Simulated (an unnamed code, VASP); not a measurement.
**Two plane-wave programs on ZrC**

INCAR

```
SYSTEM = ZrC
  PREC = Accurate
  ENCUT = 520
  EDIFF = 1E-6
  ISMEAR = 0
  SIGMA = 0.1
  LREAL = .FALSE.
  LASPH = .TRUE.
  NELM = 80
  ALGO = Normal
  ISIF = 2
  LWAVE = .FALSE.
  LCHARG = .FALSE.
  GGA = PE
  NBANDS = 24
```

File KPOINTS:

```
Automatic mesh
0
G
  15 15 8
  0 0 0
```

Contents of POSCAR:

```
ZrC
1.0
    3.3516603404      0.0000000000      0.0000000000
   -1.6758301702      2.9026229996      0.0000000000
    0.0000000000      0.0000000000      5.3072985728
Zr C
2 2
Direct
    0.3333333300      0.6666666700      0.2901001718
    0.6666666700      0.3333333300      0.7098998282
    0.0000000000      0.0000000000      0.0000000000
    0.0000000000      0.0000000000      0.5000000000
```

Input for the unnamed code:

```yaml
crystal:
  lattice:
    - [3.3516603404, 0.0, 0.0]
    - [-1.6758301702, 2.9026229996, 0.0]
    - [0.0, 0.0, 5.3072985728]
  atoms:
    - { symbol: Zr, position: [0.33333333, 0.66666667, 0.2901001718] }
    - { symbol: Zr, position: [0.66666667, 0.33333333, 0.7098998282] }
    - { symbol: C, position: [0.0, 0.0, 0.0] }
    - { symbol: C, position: [0.0, 0.0, 0.5] }
basis:
  ecutwfc: 420
kpoints:
  mp_grid: { grid: [15, 15, 8] }
hamiltonian:
  xc: pbe
scf:
  occupations: { method: gaussian, width: 0.1 }
output:
  forces: true
  stress: true
  eigenvalues: true
```

Alike in both runs: task single point; functional PBE; k mesh 15 × 15 × 8; occupations gaussian, width 0.1 eV; no spin polarisation.

```csv
,VASP,unnamed code
version,VASP 6.6.1,unnamed code
potentials or method,"VASP PAW PBE potentials, release 64 (Zr_sv, C)","scalar-relativistic, plane waves, PAW"
plane-wave cutoff (eV),520,420
valence electrons in the cell,32,32
```

|  | VASP | unnamed code | unnamed code less VASP |
| --- | --- | --- | --- |
| gap on the k mesh at the Fermi level (eV) | none | none | - |
| pressure (GPa) | 11.5 | 11.2 | -0.24 |
| traceless stress, the component that is largest in VASP (GPa) | -5.10 | -5.08 | +0.017 |
| rms of the force components (eV/Å) | 2.709 | 2.704 | -0.0053 |

Atom by atom the forces differ by 0.005 eV/Å (rms over components). A gap of «none» marks a metal or a gap that the smearing closes. With one functional, cell and mesh, what is left measures potentials, basis and numerics.
